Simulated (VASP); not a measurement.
TiAl4, 5 atoms in the cell. The cell holds a sheet with vacuum, 5 atoms: a = 4.410 Å, b = 4.410 Å, c = 32.649 Å, α = 90.00°, β = 90.00°, γ = 120.00°. 

| Item | Value |
| --- | --- |
| Program | VASP 6.6.1 |
| Task | single point |
| Functional | PBE |
| Potentials or basis | VASP PAW PBE potentials, release 64 (Ti_sv, Al) |
| Cutoff | 520 eV |
| k mesh | 12 × 12 × 1 |
| Occupations | gaussian, width 0.1 eV |
| Spin | no spin polarisation |
| Dipole correction | yes |
| Further INCAR settings | ALGO = Normal; EDIFF = 1e-06; NBANDS = 20 |

Potentials or basis: VASP PAW PBE potentials, release 64 (Ti_sv, Al).

Run with:

```sh
$ cat potpaw_PBE.64/Ti_sv/POTCAR potpaw_PBE.64/Al/POTCAR > POTCAR
$ mpirun -np 1 vasp_std > vasp.out
```

Hardware: 1 thread of Intel(R) Xeon(R) Platinum 8259CL CPU @ 2.50GHz (Skylake/Cascade Lake), on a shared host.

Problem. Estimate the wall time of this run.

Solution. Run time: 7.5 min on 1 thread of Intel(R) Xeon(R) Platinum 8259CL CPU @ 2.50GHz (Skylake/Cascade Lake), with other jobs on the host, peak memory 0.76 GiB. Counts: scf iterations 24, k points 19.
